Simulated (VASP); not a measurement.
# BiTe (R-3m) in VASP: settings compared

BiTe is run at these levels: PBE, PBEsol; tasks: single point.

Everything below comes from runs of VASP 6.6.1. Logs are shortened: lines on timing, memory, paths and dates and some standing lists are left out, and cuts for length are marked.

## 1. The cell of the first run

The structure is trigonal, space group R-3m (No. 166). Conventional cell: a = 4.845 Å, b = 4.845 Å, c = 9.952 Å, α = 90.00°, β = 90.00°, γ = 120.00°. Bi (site symmetry -3m) has 6 Te at 3.25 Å and 6 Bi at 4.34 Å within 4.4 Å. Te (site symmetry -3m) has 6 Bi at 3.25 Å and 6 Te at 4.34 Å within 4.4 Å.

## 2. Single point, PBE

File INCAR:

```
PREC = Accurate
ENCUT = 500
EDIFF = 1E-6
ISMEAR = 0
SIGMA = 0.014
LREAL = False
LASPH = True
NELM = 120
ALGO = Normal
ISIF = 2
LWAVE = False
LCHARG = True
GGA = PE
LELF = True
LVHAR = True
NBANDS = 18
GGA_COMPAT = False
```

File KPOINTS:

```
regular mesh
0
Gamma
  7 7 7
```

File POSCAR:

```
BiTe
1.0
    2.4227077728      1.3987509848      3.3172919545
   -2.4227077728      1.3987509848      3.3172919545
    0.0000000000     -2.7975019696      3.3172919545
Bi Te
1 1
Direct
    0.5000000000      0.5000000000      0.5000000000
    0.0000000000      0.0000000000      0.0000000000
```

Potentials or basis: VASP PAW PBE potentials, release 64 (Bi_d, Te).

Launch:

```bash
$ cat potpaw_PBE.64/Bi_d/POTCAR potpaw_PBE.64/Te/POTCAR > POTCAR
$ mpirun -np 1 vasp_std > vasp.out
```

OUTCAR:

```text
PREC = Accurate
   ENCUT = 500
   EDIFF = 1E-6
   ISMEAR = 0
   LREAL = False
   LASPH = True
   NELM = 120
   ISIF = 2
   GGA = PE

 ion  position               nearest neighbor table
   1  0.500  0.500  0.500-   2 3.25   2 3.25   2 3.25   2 3.25   2 3.25   2 3.25
   2  0.000  0.000  0.000-   1 3.25   1 3.25   1 3.25   1 3.25   1 3.25   1 3.25

  LATTYP: Found a trigonal (rhomboedric) cell.
 ALAT       =     4.3394058558
 COS(alpha) =     0.3765932224

  Lattice vectors:

 A1 = (   2.4227077728,   1.3987509848,   3.3172919545)
 A2 = (  -2.4227077728,   1.3987509848,   3.3172919545)
 A3 = (   0.0000000000,  -2.7975019696,   3.3172919545)

Analysis of symmetry for initial positions (statically):
=====================================================================
 Subroutine PRICEL returns:
 Original cell was already a primitive cell.

 Routine SETGRP: Setting up the symmetry group for a
 trigonal (rhombohedral) supercell.

 Subroutine GETGRP returns: Found 12 space group operations
 (whereof 12 operations were pure point group operations)
 out of a pool of 12 trial point group operations.

The static configuration has the point symmetry D_3d.

Analysis of symmetry for dynamics (positions and initial velocities):
=====================================================================
 Subroutine PRICEL returns:
 Original cell was already a primitive cell.

 Routine SETGRP: Setting up the symmetry group for a
 trigonal (rhombohedral) supercell.

 Subroutine GETGRP returns: Found 12 space group operations
 (whereof 12 operations were pure point group operations)
 out of a pool of 12 trial point group operations.

The dynamic configuration has the point symmetry D_3d.

 Subroutine INISYM returns: Found 12 space group operations
 (whereof 12 operations are pure point group operations),
 and found     1 'primitive' translations

----------------------------------------------------------------------------------------

                                     Primitive cell

  volume of cell :      67.4491

  direct lattice vectors                    reciprocal lattice vectors
     2.422707773  1.398750985  3.317291954     0.206380648  0.119153923  0.100483568
    -2.422707773  1.398750985  3.317291954    -0.206380648  0.119153923  0.100483568
     0.000000000 -2.797501970  3.317291954     0.000000000 -0.238307845  0.100483568

  length of vectors
     4.339405856  4.339405856  4.339405856     0.258626326  0.258626326  0.258626326
[... 79 lines left out ...]
   ENCUT  =  500.0 eV  36.75 Ry    6.06 a.u.   7.91  7.91  7.91*2*pi/ulx,y,z
   NELM   =    120;   NELMIN=  2; NELMDL= -5     # of ELM steps
   EDIFF  = 0.1E-05   stopping-criterion for ELM
   LREAL  =      F    real-space projection
   EDIFFG = 0.1E-04   stopping-criterion for IOM
   NSW    =      0    number of steps for IOM
   IBRION =     -1    ionic relax: 0-MD 1-quasi-New 2-CG
   NFREE  =      0    steps in history (QN), initial steepest desc. (CG)
   ISIF   =      2    stress and relaxation
   ISYM   =      2    0-nonsym 1-usesym 2-fastsym
   POTIM  = 0.5000    time-step for ionic-motion
   TEBEG  =    0.0;   TEEND  =   0.0 temperature during run
   PSTRESS=    0.0 pullay stress
   NELECT =      21.0000    total number of electrons
   NUPDOWN=      -1.0000    fix difference up-down
   EMIN   =  10.00;   EMAX   =-10.00  energy-range for DOS
   EFERMI =   0.00;   METHOD = LEGACY
   ISMEAR =     0;   SIGMA  =   0.01  broadening in eV -4-tet -1-fermi 0-gaus
   EFERMI_NEDOS =   21; number of points for ismear=-14 and -15
   IALGO  =     38    algorithm
   IMIX   =      4    mixing-type and parameters
     AMIX     =   0.40;   BMIX     =  1.00
     AMIX_MAG =   1.60;   BMIX_MAG =  1.00
  volume/ion in A,a.u.               =      33.72       227.58
  Fermi-wavevector in a.u.,A,eV,Ry     =   1.109573  2.096789 16.750837  1.231152
  Thomas-Fermi vector in A             =   2.246114
   LORBIT       =      0    0 simple, 1 ext, 2 COOP (PROOUT), +10 PAW based schemes
   GGA     = PE    functional components
   LHFCALC =     F    Hartree Fock is set to
   AEXX    =    0.0000 exact exchange contribution
   IVDW    =     0    specifies the selected vdW correction
   LEPSILON=     F    determine dielectric tensor
   LRPA    =     F    only Hartree local field effects (RPA)
 non-spin polarized calculation
 Gauss-broadening in eV      SIGMA  =   0.01
  energy-cutoff  :      500.00
  volume of cell :       67.45
 maximum number of plane-waves:      1729
   NGX = 15   NGY = 15   NGZ = 15

 number of electron      20.9999996 magnetization

 Free energy of the ion-electron system (eV)
  ---------------------------------------------------
  ext. energy  EPLUGINS =         0.00000000
  ---------------------------------------------------
  free energy    TOTEN  =        -7.16994026 eV

  energy without entropy =       -7.16985269  energy(sigma->0) =       -7.16989648

 E-fermi :   6.7253     XC(G=0):  -9.4773

 val. band max:        6.6545606199   @ k =  -0.4286   0.2857   0.2857
 cond. band min:       6.7284916788   @ k =   0.2857   0.2857   0.2857
 fundamental gap:      0.0739310589
 Fermi energy:         6.7253369181

 k-point     1 :       0.0000    0.0000    0.0000
  band No.  band energies     occupation
      1     -16.5771      2.00000
      2     -16.5771      2.00000
      3     -16.5575      2.00000
      4     -16.5575      2.00000
      5     -16.5406      2.00000
      6      -6.8096      2.00000
[... 481 lines left out ...]
      5     -16.5394      2.00000
      6      -5.5939      2.00000
[... 10 lines left out ...]
     17      15.7405      0.00000
     18      16.9309      0.00000

 [... further k-points ...]

------------------------ aborting loop because EDIFF is reached ----------------------------------------

  FORCE on cell =-STRESS in cart. coord.  units (eV):
  Direction    XX          YY          ZZ          XY          YZ          ZX
  --------------------------------------------------------------------------------------
  -------------------------------------------------------------------------------------
  Total        0.0834446      0.0834446     -0.0202317      0.0000000      0.0000000      0.0000000
  in kB        1.9821322      1.9821322     -0.4805806      0.0000000      0.0000000      0.0000000
  external PRESSURE =       1.1612279 kB  Pullay stress =       0.0000000 kB

 VOLUME and BASIS-vectors are now :
 -----------------------------------------------------------------------------
  energy-cutoff  :      500.00
  volume of cell :       67.45
      direct lattice vectors                 reciprocal lattice vectors
     2.422707773  1.398750985  3.317291954     0.206380648  0.119153923  0.100483568
    -2.422707773  1.398750985  3.317291954    -0.206380648  0.119153923  0.100483568
     0.000000000 -2.797501970  3.317291954     0.000000000 -0.238307845  0.100483568

 POSITION                                       TOTAL-FORCE (eV/Angst)
 -----------------------------------------------------------------------------------
      0.00000      0.00000      4.97594        -0.000000      0.000000     -0.000000
      0.00000      0.00000      0.00000         0.000000     -0.000000      0.000000
 -----------------------------------------------------------------------------------
    total drift:                               -0.000000      0.000000     -0.000000

  FREE ENERGIE OF THE ION-ELECTRON SYSTEM (eV)
  ---------------------------------------------------
  free  energy   TOTEN  =        -7.1699402608 eV

  energy  without entropy=       -7.1698526925  energy(sigma->0) =       -7.16989648
```

stdout:

```text
POSCAR found type information on POSCAR BiTe
 POSCAR found :  2 types and       2 ions
 scaLAPACK will be used
 LDA part: xc-table for (Slater+PW92), standard interpolation
 POSCAR, INCAR and KPOINTS ok, starting setup
 FFT: planning ... GRIDC
 FFT: planning ... GRID_SOFT
 FFT: planning ... GRID
 WAVECAR not read
 entering main loop
```

Wall time 26 s (1 thread of Intel Xeon 8481C, shared host); peak memory 0.2 GiB.

Results:

```yaml
Free_energy: -7.1699 eV
Pressure: 0.1 GPa
Band_gap_on_the_k_mesh: zero (an odd number of electrons rules out a gap without spin polarisation)
```

Levels at points of the mesh, in eV from the Fermi level:
```
           k point  band 6  band 7  band 8  band 9  band 10  band 11  band 12  band 13  band 14  band 15
(0.00, 0.00, 0.00)  -13.53   -8.33   -2.96   -2.96    -1.66     1.82     2.45     2.45     4.02     4.02
```

Caveat: spin-orbit coupling is left out, which moves the levels of the heavy elements; an odd number of electrons without spin polarisation forces a metal; a magnetic or distorted state may lie lower.

## 3. Single point, PBEsol

This run uses another cell than the first one, of 36.48 Å³/atom.

File INCAR:

```
SYSTEM = BiTe
PREC = Accurate
ENCUT = 500
EDIFF = 1E-6
ISMEAR = -1
SIGMA = 0.05
LREAL = .False.
LASPH = .True.
NELM = 120
ALGO = Normal
ISIF = 2
LWAVE = .False.
LCHARG = .True.
GGA = PS
LELF = .True.
LVHAR = .True.
NBANDS = 18
GGA_COMPAT = .False.
```

File KPOINTS:

```
Automatic mesh
0
Gamma
  7 7 7
  0 0 0
```

File POSCAR:

```
BiTe
1.0
    2.5196160837      1.4547010242      3.3172919545
   -2.5196160837      1.4547010242      3.3172919545
    0.0000000000     -2.9094020484      3.3172919545
Bi Te
1 1
Direct
    0.5000000000      0.5000000000      0.5000000000
    0.0000000000      0.0000000000      0.0000000000
```

Potentials or basis: VASP PAW PBE potentials, release 64 (Bi_d, Te).

Launch:

```bash
$ cat potpaw_PBE.64/Bi_d/POTCAR potpaw_PBE.64/Te/POTCAR > POTCAR
$ mpirun -np 1 vasp_std > vasp.out
```

Run time: 26 s. Hardware: 1 thread of Intel Xeon 8481C, shared host; peak memory 0.21 GiB.

Results (log left out):

| Property | Result |
| --- | --- |
| Free energy | -7.8237 eV |
| Pressure | -5.5 GPa |
| Band gap on the k mesh | zero (an odd number of electrons rules out a gap without spin polarisation) |

Stress tensor (GPa, compression positive):
```
-6.21  0.00  0.00
 0.00 -6.21  0.00
 0.00  0.00 -4.15
```

Levels at points of the mesh, in eV from the Fermi level:
| k point | band 6 | band 7 | band 8 | band 9 | band 10 | band 11 | band 12 | band 13 | band 14 | band 15 |
| --- | --- | --- | --- | --- | --- | --- | --- | --- | --- | --- |
| (0.00, 0.00, 0.00) | -12.92 | -8.56 | -2.66 | -2.66 | -1.29 | 1.71 | 2.43 | 2.43 | 4.11 | 4.11 |

Caveat: the cell stands under tension; the PAW data sets were made with another functional, which shifts forces and pressure a little; spin-orbit coupling is left out, which moves the levels of the heavy elements; an odd number of electrons without spin polarisation forces a metal; a magnetic or distorted state may lie lower.

## 4. Single point, PBE

File INCAR:

```
PREC     = Accurate       # precision mode
ENCUT    = 500            # plane-wave cutoff, eV
EDIFF    = 1E-6           # SCF threshold, eV
ISMEAR   = 0              # smearing method
SIGMA    = 0.018000000000000002 # smearing width, eV
LREAL    = F              # projectors in reciprocal space
LASPH    = T              # aspherical terms in the spheres
NELM     = 120            # most SCF steps
ALGO     = Normal         # electronic algorithm
ISIF     = 2              # what is computed and relaxed
LWAVE    = F              # write WAVECAR
LCHARG   = F              # write CHGCAR
GGA      = PE             # functional
NBANDS   = 18             # bands
GGA_COMPAT= F
```

File KPOINTS:

```
regular mesh
0
Gamma
  7 7 7
```

File POSCAR:

```
BiTe
1.0
    2.4227077728      1.3987509848      3.3172919545
   -2.4227077728      1.3987509848      3.3172919545
    0.0000000000     -2.7975019696      3.3172919545
Bi Te
1 1
Direct
    0.5000000000      0.5000000000      0.5000000000
    0.0000000000      0.0000000000      0.0000000000
```

Potentials or basis: VASP PAW PBE potentials, release 64 (Bi_d, Te).

Launch:

```bash
$ cat potpaw_PBE.64/Bi_d/POTCAR potpaw_PBE.64/Te/POTCAR > POTCAR
$ mpirun -np 1 vasp_std > vasp.out
```

OUTCAR:

```text
PREC = Accurate
   ENCUT = 500
   EDIFF = 1E-6
   ISMEAR = 0
   LREAL = F
   LASPH = T
   NELM = 120
   ISIF = 2
   GGA = PE

 ion  position               nearest neighbor table
   1  0.500  0.500  0.500-   2 3.25   2 3.25   2 3.25   2 3.25   2 3.25   2 3.25
   2  0.000  0.000  0.000-   1 3.25   1 3.25   1 3.25   1 3.25   1 3.25   1 3.25

  LATTYP: Found a trigonal (rhomboedric) cell.
 ALAT       =     4.3394058558
 COS(alpha) =     0.3765932224

  Lattice vectors:

 A1 = (   2.4227077728,   1.3987509848,   3.3172919545)
 A2 = (  -2.4227077728,   1.3987509848,   3.3172919545)
 A3 = (   0.0000000000,  -2.7975019696,   3.3172919545)

Analysis of symmetry for initial positions (statically):
=====================================================================
 Subroutine PRICEL returns:
 Original cell was already a primitive cell.

 Routine SETGRP: Setting up the symmetry group for a
 trigonal (rhombohedral) supercell.

 Subroutine GETGRP returns: Found 12 space group operations
[... 160 lines left out ...]
  ---------------------------------------------------
  free energy    TOTEN  =        -7.16996534 eV

  energy without entropy =       -7.16985192  energy(sigma->0) =       -7.16990863

 E-fermi :   6.7244     XC(G=0):  -9.4773

 val. band max:        6.6545616076   @ k =  -0.4286   0.2857   0.2857
 cond. band min:       6.7284919890   @ k =   0.2857   0.2857   0.2857
 fundamental gap:      0.0739303814
 Fermi energy:         6.7244093503

 k-point     1 :       0.0000    0.0000    0.0000
  band No.  band energies     occupation
      1     -16.5771      2.00000
      2     -16.5771      2.00000
      3     -16.5575      2.00000
      4     -16.5575      2.00000
      5     -16.5406      2.00000
      6      -6.8096      2.00000
[... 481 lines left out ...]
      5     -16.5394      2.00000
      6      -5.5939      2.00000
[... 10 lines left out ...]
     17      15.7405      0.00000
     18      16.9309      0.00000

 [... further k-points ...]

------------------------ aborting loop because EDIFF is reached ----------------------------------------

  FORCE on cell =-STRESS in cart. coord.  units (eV):
  Direction    XX          YY          ZZ          XY          YZ          ZX
  --------------------------------------------------------------------------------------
  -------------------------------------------------------------------------------------
  Total        0.0834581      0.0834581     -0.0202127      0.0000000     -0.0000000      0.0000000
  in kB        1.9824520      1.9824520     -0.4801303      0.0000000     -0.0000000      0.0000000
  external PRESSURE =       1.1615913 kB  Pullay stress =       0.0000000 kB

 VOLUME and BASIS-vectors are now :
 -----------------------------------------------------------------------------
  energy-cutoff  :      500.00
  volume of cell :       67.45
      direct lattice vectors                 reciprocal lattice vectors
     2.422707773  1.398750985  3.317291954     0.206380648  0.119153923  0.100483568
    -2.422707773  1.398750985  3.317291954    -0.206380648  0.119153923  0.100483568
     0.000000000 -2.797501970  3.317291954     0.000000000 -0.238307845  0.100483568

 POSITION                                       TOTAL-FORCE (eV/Angst)
 -----------------------------------------------------------------------------------
      0.00000      0.00000      4.97594        -0.000000      0.000000      0.000000
      0.00000      0.00000      0.00000         0.000000     -0.000000     -0.000000
 -----------------------------------------------------------------------------------
    total drift:                               -0.000000      0.000000     -0.000000

  FREE ENERGIE OF THE ION-ELECTRON SYSTEM (eV)
  ---------------------------------------------------
  free  energy   TOTEN  =        -7.1699653351 eV

  energy  without entropy=       -7.1698519239  energy(sigma->0) =       -7.16990863
```

OSZICAR:

```text
N       E                     dE             d eps       ncg     rms          rms(c)
DAV:   1     0.157035437021E+03    0.15704E+03   -0.97045E+03  1592   0.109E+03
DAV:   2     0.504738843632E+01   -0.15199E+03   -0.14848E+03  1654   0.302E+02
DAV:   3    -0.686359771871E+01   -0.11911E+02   -0.11784E+02  1940   0.887E+01
DAV:   4    -0.720101498253E+01   -0.33742E+00   -0.33720E+00  1938   0.159E+01
DAV:   5    -0.721395000740E+01   -0.12935E-01   -0.12934E-01  2134   0.300E+00    0.606E+00
DAV:   6    -0.716626535807E+01    0.47685E-01   -0.15500E-01  2234   0.229E+00    0.376E+00
DAV:   7    -0.716997693982E+01   -0.37116E-02   -0.39578E-02  1844   0.986E-01    0.717E-01
DAV:   8    -0.716981842729E+01    0.15851E-03   -0.59804E-03  1934   0.515E-01    0.165E-01
DAV:   9    -0.716996652363E+01   -0.14810E-03   -0.58479E-04  1876   0.151E-01    0.607E-02
DAV:  10    -0.716996629308E+01    0.23054E-06   -0.29430E-05  2062   0.333E-02    0.315E-02
DAV:  11    -0.716996556971E+01    0.72337E-06   -0.16077E-05  1906   0.293E-02    0.565E-03
DAV:  12    -0.716996533510E+01    0.23462E-06   -0.33637E-06  1688   0.144E-02
   1 F= -.71699653E+01 E0= -.71699086E+01  d E =-.113411E-03
```

Wall time 22 s (1 thread of Intel Xeon 8481C, shared host); peak memory 0.2 GiB.

What came out:

```
Free energy            : -7.1700 eV
Pressure               : 0.1 GPa
Band gap on the k mesh : zero (an odd number of electrons rules out a gap without spin polarisation)
```

Stress tensor (GPa, compression positive):
```
 0.20  0.00  0.00
 0.00  0.20  0.00
 0.00  0.00 -0.05
```

Caveat: spin-orbit coupling is left out, which moves the levels of the heavy elements; an odd number of electrons without spin polarisation forces a metal; a magnetic or distorted state may lie lower.

## 5. Single point, PBEsol

File INCAR:

```
PREC = Accurate
ENCUT = 500
EDIFF = 1E-6
ISMEAR = -1
SIGMA = 0.05
LREAL = F
LASPH = T
NELM = 120
ALGO = Normal
ISIF = 2
LWAVE = F
LCHARG = F
GGA = PS
NBANDS = 18
GGA_COMPAT = F
```

File KPOINTS:

```
regular mesh
0
Gamma
  6 6 6
```

POSCAR is that of step 4.

Launch:

```bash
$ cat potpaw_PBE.64/Bi_d/POTCAR potpaw_PBE.64/Te/POTCAR > POTCAR
$ mpirun -np 1 vasp_std > vasp.out
```

It took 18 s on 1 thread of Intel Xeon 8481C, shared host; peak memory 0.19 GiB.

Results (log left out):

- Free energy: -7.9885 eV
- Pressure: -2.6 GPa
- Band gap on the k mesh: zero (an odd number of electrons rules out a gap without spin polarisation)

Levels at points of the mesh, in eV from the Fermi level:
| k point | band 7 | band 8 | band 9 | band 10 | band 11 | band 12 | band 13 | band 14 |
| --- | --- | --- | --- | --- | --- | --- | --- | --- |
| (0.00, 0.00, 0.00) | -8.25 | -2.86 | -2.86 | -1.55 | 1.92 | 2.54 | 2.54 | 4.08 |
| (0.50, 0.00, 0.00) | -11.32 | -1.80 | -1.78 | -0.98 | -0.94 | -0.57 | 0.34 | 6.70 |
| (0.50, 0.50, 0.00) | -9.94 | -5.57 | -4.44 | -3.25 | 2.40 | 3.11 | 3.63 | 4.62 |
| (0.50, 0.50, 0.50) | -10.91 | -2.30 | -2.30 | -2.20 | -1.55 | -1.23 | -1.23 | 7.96 |

Caveat: the PAW data sets were made with another functional, which shifts forces and pressure a little; spin-orbit coupling is left out, which moves the levels of the heavy elements; an odd number of electrons without spin polarisation forces a metal; a magnetic or distorted state may lie lower.

## 6. Overview

| level | cell | k mesh | smearing | gap on the mesh (eV) | pressure (GPa) |
| --- | --- | --- | --- | --- | --- |
| PBE | a = 4.339 Å, angles 67.9°, 2 atoms | 7 × 7 × 7 | gaussian 0.014 eV | none | 0.1 |
| PBEsol | a = 4.412 Å, angles 69.6°, 2 atoms | 7 × 7 × 7 | fermi-dirac 0.05 eV | none | -5.5 |
| PBE | a = 4.339 Å, angles 67.9°, 2 atoms | 7 × 7 × 7 | gaussian 0.018 eV | none | 0.1 |
| PBEsol | a = 4.339 Å, angles 67.9°, 2 atoms | 6 × 6 × 6 | fermi-dirac 0.05 eV | none | -2.6 |

Alike in all rows: task single point; potentials or basis VASP PAW PBE potentials, release 64 (Bi_d, Te); no spin polarisation; cutoff (eV) 500.

The pressure there spans -2.6 GPa (PBEsol) to 0.1 GPa (PBE); a positive pressure means that this level wants a larger cell, a negative one a smaller.

Caveats: spin-orbit coupling is left out, which moves the levels of the heavy elements; an odd number of electrons without spin polarisation forces a metal; a magnetic or distorted state may lie lower; the PAW data sets were made with another functional, which shifts forces and pressure a little (at least some runs); the cell stands under tension (at least some runs).

Absolute energies hang on the potentials; compare differences alone.

The gap in the log of VASP goes by the Fermi energy; the results here count the filled bands.